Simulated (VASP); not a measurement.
# Ir (Fm-3m) in VASP: single point with r2SCAN

Aim: the single point of Ir with r2SCAN.

All numbers are computed with VASP 6.6.1; they aren't measurements. Logs are shortened: lines on timing, memory, paths and dates and some standing lists are left out, and cuts for length are marked.

## (1) The cell of the first run

Symmetry: Fm-3m, No. 225, cubic system. The conventional cell has a = 3.782 Å, b = 3.782 Å, c = 3.782 Å, α = 90.00°, β = 90.00°, γ = 90.00°. Ir (site symmetry m-3m) has 12 Ir at 2.67 Å within 3.5 Å.

## (2) Single point, r2SCAN

File POSCAR:

```
Ir
1.0
    0.0000000000      1.8908645795      1.8908645795
    1.8908645795      0.0000000000      1.8908645795
    1.8908645795      1.8908645795      0.0000000000
Ir
1
Direct
    0.0000000000      0.0000000000      0.0000000000
```

File INCAR.step1:

```
SYSTEM = Ir
  ALGO = Normal
  EDIFF = 1E-5
  ENCUT = 620
  GGA = PE
  GGA_COMPAT = .FALSE.
  ISMEAR = 0
  LASPH = .TRUE.
  LCHARG = .FALSE.
  LREAL = .FALSE.
  LWAVE = .TRUE.
  NBANDS = 14
  NELM = 120
  PREC = Accurate
  SIGMA = 0.1
```

File INCAR.step2:

```
SYSTEM = Ir
  ALGO = Normal
  EDIFF = 1E-6
  ENCUT = 620
  GGA_COMPAT = .FALSE.
  ISIF = 2
  ISMEAR = 0
  ISTART = 1
  LASPH = .TRUE.
  LCHARG = .TRUE.
  LELF = .TRUE.
  LMIXTAU = .TRUE.
  LREAL = .FALSE.
  LVHAR = .TRUE.
  LWAVE = .FALSE.
  METAGGA = R2SCAN
  NBANDS = 14
  NELM = 120
  PREC = Accurate
  SIGMA = 0.1
```

File KPOINTS:

```
k-points
0
G
  8 8 8
  0 0 0
```

Potentials or basis: VASP PAW PBE potentials, release 64 (Ir_sv_GW).

Run with:

```console
cat potpaw_PBE.64/Ir_sv_GW/POTCAR > POTCAR
cp INCAR.step1 INCAR
mpirun -np 1 vasp_std > vasp.out
cp INCAR.step2 INCAR
mpirun -np 1 vasp_std > vasp.out
```

OUTCAR:

```text
SYSTEM = Ir
   EDIFF = 1E-6
   ENCUT = 620
   ISIF = 2
   ISMEAR = 0
   ISTART = 1
   LASPH = .TRUE.
   LREAL = .FALSE.
   METAGGA = R2SCAN
   NELM = 120
   PREC = Accurate

 ion  position               nearest neighbor table
   1  0.000  0.000  0.000-

  LATTYP: Found a face centered cubic cell.
 ALAT       =     3.7817291590

  Lattice vectors:

 A1 = (   0.0000000000,   1.8908645795,   1.8908645795)
 A2 = (   1.8908645795,   0.0000000000,   1.8908645795)
 A3 = (   1.8908645795,   1.8908645795,   0.0000000000)

Analysis of symmetry for initial positions (statically):
=====================================================================
 Subroutine PRICEL returns:
 Original cell was already a primitive cell.

 Routine SETGRP: Setting up the symmetry group for a
 face centered cubic supercell.

 Subroutine GETGRP returns: Found 48 space group operations
 (whereof 48 operations were pure point group operations)
 out of a pool of 48 trial point group operations.

The static configuration has the point symmetry O_h .

Analysis of symmetry for dynamics (positions and initial velocities):
=====================================================================
 Subroutine PRICEL returns:
 Original cell was already a primitive cell.

 Routine SETGRP: Setting up the symmetry group for a
 face centered cubic supercell.

 Subroutine GETGRP returns: Found 48 space group operations
 (whereof 48 operations were pure point group operations)
 out of a pool of 48 trial point group operations.

The dynamic configuration has the point symmetry O_h .

 Subroutine INISYM returns: Found 48 space group operations
 (whereof 48 operations are pure point group operations),
 and found     1 'primitive' translations

----------------------------------------------------------------------------------------

                                     Primitive cell

  volume of cell :      13.5211

  direct lattice vectors                    reciprocal lattice vectors
     0.000000000  1.890864580  1.890864580    -0.264429302  0.264429302  0.264429302
     1.890864580  0.000000000  1.890864580     0.264429302 -0.264429302  0.264429302
     1.890864580  1.890864580  0.000000000     0.264429302  0.264429302 -0.264429302

  length of vectors
     2.674086333  2.674086333  2.674086333     0.458004985  0.458004985  0.458004985

  position of ions in fractional coordinates (direct lattice)
     0.000000000  0.000000000  0.000000000

  ion indices of the primitive-cell ions
   primitive index   ion index
                 1           1

----------------------------------------------------------------------------------------

 KPOINTS: k-points

Automatic generation of k-mesh.
 Grid dimensions read from file:
 generate k-points for:    8    8    8

 Generating k-lattice:

  Cartesian coordinates                     Fractional coordinates (reciprocal lattice)
    -0.033053663  0.033053663  0.033053663     0.125000000  0.000000000  0.000000000
     0.033053663 -0.033053663  0.033053663     0.000000000  0.125000000  0.000000000
     0.033053663  0.033053663 -0.033053663     0.000000000  0.000000000  0.125000000

  Length of vectors
     0.057250623  0.057250623  0.057250623

  Shift w.r.t. Gamma in fractional coordinates (k-lattice)
     0.000000000  0.000000000  0.000000000

 Subroutine IBZKPT returns following result:
 ===========================================

 Found     29 irreducible k-points:

 Following reciprocal coordinates:
            Coordinates               Weight
  0.000000  0.000000  0.000000      1.000000
  0.125000  0.000000  0.000000      8.000000
  0.250000  0.000000  0.000000      8.000000
  0.375000  0.000000  0.000000      8.000000
  0.500000  0.000000  0.000000      4.000000
  0.125000  0.125000  0.000000      6.000000
[... 16 lines left out ...]
  0.500000  0.250000  0.125000     48.000000
 -0.375000  0.250000  0.125000     24.000000
 [... further k-points ...]
   k-points           NKPTS =     29   k-points in BZ     NKDIM =     29   number of bands    NBANDS=     14
   number of dos      NEDOS =    301   number of ions     NIONS =      1
   total plane-waves  NPLWV =  13824
   dimension x,y,z NGX =    24 NGY =   24 NGZ =   24
   dimension x,y,z NGXF=    48 NGYF=   48 NGZF=   48
   ions per type =               1
   NGX,Y,Z   is equivalent  to a cutoff of  14.92, 14.92, 14.92 a.u.
   NGXF,Y,Z  is equivalent  to a cutoff of  29.84, 29.84, 29.84 a.u.
 SYSTEM =  Ir
   PREC   = accura    normal or accurate (medium, high low for compatibility)
   ISTART =      1    job   : 0-new  1-cont  2-samecut
   ICHARG =      0    charge: 1-file 2-atom 10-const
   ISPIN  =      1    spin polarized calculation?
   LNONCOLLINEAR =      F non collinear calculations
   LSORBIT =      F    spin-orbit coupling
   LASPH  =      T    aspherical Exc in radial PAW
   ENCUT  =  620.0 eV  45.57 Ry    6.75 a.u.   5.43  5.43  5.43*2*pi/ulx,y,z
   NELM   =    120;   NELMIN=  2; NELMDL=  0     # of ELM steps
   EDIFF  = 0.1E-05   stopping-criterion for ELM
   LREAL  =      F    real-space projection
   EDIFFG = 0.1E-04   stopping-criterion for IOM
   NSW    =      0    number of steps for IOM
   IBRION =     -1    ionic relax: 0-MD 1-quasi-New 2-CG
   NFREE  =      0    steps in history (QN), initial steepest desc. (CG)
   ISIF   =      2    stress and relaxation
   ISYM   =      2    0-nonsym 1-usesym 2-fastsym
   POTIM  = 0.5000    time-step for ionic-motion
   TEBEG  =    0.0;   TEEND  =   0.0 temperature during run
   PSTRESS=    0.0 pullay stress
   NELECT =      17.0000    total number of electrons
   NUPDOWN=      -1.0000    fix difference up-down
   EMIN   =  10.00;   EMAX   =-10.00  energy-range for DOS
   EFERMI =   0.00;   METHOD = LEGACY
   ISMEAR =     0;   SIGMA  =   0.10  broadening in eV -4-tet -1-fermi 0-gaus
   EFERMI_NEDOS =   21; number of points for ismear=-14 and -15
   IALGO  =     38    algorithm
   IMIX   =      4    mixing-type and parameters
     AMIX     =   0.40;   BMIX     =  1.00
     AMIX_MAG =   1.60;   BMIX_MAG =  1.00
  volume/ion in A,a.u.               =      13.52        91.24
  Fermi-wavevector in a.u.,A,eV,Ry     =   1.766936  3.339024 42.478223  3.122061
  Thomas-Fermi vector in A             =   2.834420
   LORBIT       =      0    0 simple, 1 ext, 2 COOP (PROOUT), +10 PAW based schemes
   METAGGA = R2SCAN    functional components
   LHFCALC =     F    Hartree Fock is set to
   AEXX    =    0.0000 exact exchange contribution
   IVDW    =     0    specifies the selected vdW correction
   LEPSILON=     F    determine dielectric tensor
   LRPA    =     F    only Hartree local field effects (RPA)
 non-spin polarized calculation
 Gauss-broadening in eV      SIGMA  =   0.10
  energy-cutoff  :      620.00
  volume of cell :       13.52
 maximum number of plane-waves:       489
 NGX is ok and might be reduce to    24
   NGX = 11   NGY = 11   NGZ = 11

 number of electron      17.0000000 magnetization

 Free energy of the ion-electron system (eV)
  ---------------------------------------------------
  ext. energy  EPLUGINS =         0.00000000
  ---------------------------------------------------
  free energy    TOTEN  =       -52.79181145 eV

  energy without entropy =      -52.78542607  energy(sigma->0) =      -52.78861876

 E-fermi :  13.6424     XC(G=0): -16.2350

 val. band max:       13.5862092077   @ k =  -0.3750   0.1250   0.0000
 cond. band min:      13.6781472285   @ k =  -0.3750   0.2500   0.0000
 fundamental gap:      0.0919380208
 Fermi energy:        13.6424142654

 k-point     1 :       0.0000    0.0000    0.0000
  band No.  band energies     occupation
      1     -81.6254      2.00000
      2     -37.3648      2.00000
      3     -37.3648      2.00000
      4     -37.3648      2.00000
      5       1.5669      2.00000
      6       9.2916      2.00000
      7       9.2916      2.00000
      8       9.2916      2.00000
      9      12.1989      2.00000
     10      12.1989      2.00000
     11      27.6539      0.00000
     12      33.7417      0.00000
     13      33.7417      0.00000
     14      33.7417      0.00000

 k-point     2 :       0.1250    0.0000    0.0000
  band No.  band energies     occupation
      1     -81.6130      2.00000
      2     -37.5165      2.00000
      3     -37.3857      2.00000
      4     -37.3857      2.00000
      5       2.3058      2.00000
      6       8.9245      2.00000
      7       9.5809      2.00000
      8       9.5809      2.00000
      9      12.0340      2.00000
     10      12.0340      2.00000
     11      28.8956      0.00000
     12      31.3778      0.00000
     13      35.0060      0.00000
     14      35.0060      0.00000

 k-point     3 :       0.2500    0.0000    0.0000
  band No.  band energies     occupation
      1     -81.5805      2.00000
      2     -37.8728      2.00000
      3     -37.4347      2.00000
      4     -37.4347      2.00000
      5       3.9444      2.00000
      6       8.7359      2.00000
      7       9.7513      2.00000
      8       9.7513      2.00000
      9      12.4120      2.00000
     10      12.4120      2.00000
     11      27.9217      0.00000
     12      30.8324      0.00000
     13      38.3077      0.00000
     14      38.3077      0.00000
[... 324 lines left out ...]
 k-point    23 :       0.5000    0.2500    0.1250
  band No.  band energies     occupation
      1     -81.5300      2.00000
      2     -38.1440      2.00000
      3     -37.7304      2.00000
      4     -37.5556      2.00000
      5       6.2894      2.00000
      6       8.0288      2.00000
      7       8.4946      2.00000
      8      11.0247      2.00000
      9      13.4130      1.99882
     10      16.8020      0.00000
     11      24.7283      0.00000
     12      30.1179      0.00000
     13      31.0763      0.00000
     14      36.0526      0.00000

 k-point    24 :      -0.3750    0.2500    0.1250
  band No.  band energies     occupation
      1     -81.5192      2.00000
      2     -38.2236      2.00000
      3     -37.7650      2.00000
      4     -37.5870      2.00000
      5       6.2833      2.00000
      6       7.7387      2.00000
      7       9.6126      2.00000
      8      10.6618      2.00000
      9      14.2415      0.00000
     10      19.2351      0.00000
     11      21.0186      0.00000
     12      30.0212      0.00000
     13      30.5982      0.00000
     14      34.1019      0.00000

 [... further k-points ...]

------------------------ aborting loop because EDIFF is reached ----------------------------------------

  FORCE on cell =-STRESS in cart. coord.  units (eV):
  Direction    XX          YY          ZZ          XY          YZ          ZX
  --------------------------------------------------------------------------------------
  -------------------------------------------------------------------------------------
  Total        1.8298934      1.8298934      1.8298934     -0.0000000     -0.0000000      0.0000000
  in kB      216.8328614    216.8328614    216.8328614     -0.0000000     -0.0000000      0.0000000
  external PRESSURE =     216.8328614 kB  Pullay stress =       0.0000000 kB

 VOLUME and BASIS-vectors are now :
 -----------------------------------------------------------------------------
  energy-cutoff  :      620.00
  volume of cell :       13.52
      direct lattice vectors                 reciprocal lattice vectors
     0.000000000  1.890864580  1.890864580    -0.264429302  0.264429302  0.264429302
     1.890864580  0.000000000  1.890864580     0.264429302 -0.264429302  0.264429302
     1.890864580  1.890864580  0.000000000     0.264429302  0.264429302 -0.264429302

 POSITION                                       TOTAL-FORCE (eV/Angst)
 -----------------------------------------------------------------------------------
      0.00000      0.00000      0.00000         0.000000      0.000000      0.000000
 -----------------------------------------------------------------------------------
    total drift:                                0.000000      0.000000     -0.000000

  FREE ENERGIE OF THE ION-ELECTRON SYSTEM (eV)
  ---------------------------------------------------
  free  energy   TOTEN  =       -52.7918114535 eV

  energy  without entropy=      -52.7854260720  energy(sigma->0) =      -52.78861876
```

Run time: 27 s. Hardware: 1 thread of Intel Xeon Platinum 8488C (Sapphire Rapids), shared host; peak memory 0.15 GiB.

Results:

```
Free energy            : -52.7918 eV
Pressure               : 21.7 GPa
Band gap on the k mesh : zero (an odd number of electrons rules out a gap without spin polarisation)
```

Levels at points of the mesh, in eV from the Fermi level:
```tsv
k point	band 5	band 6	band 7	band 8	band 9	band 10	band 11	band 12
(0.00, 0.00, 0.00)	-12.08	-4.35	-4.35	-4.35	-1.44	-1.44	14.01	20.10
(0.50, 0.00, 0.00)	-8.98	-4.52	-4.52	-0.88	0.95	0.95	8.13	13.80
(0.50, 0.50, 0.00)	-8.82	-8.21	0.86	1.65	1.65	1.69	11.73	12.19
```

Caveat: the cell stands under pressure; the PAW data sets were made with another functional, which shifts forces and pressure a little; spin-orbit coupling is left out, which moves the levels of the heavy elements.

The gap in the log of VASP goes by the Fermi energy; the results here count the filled bands.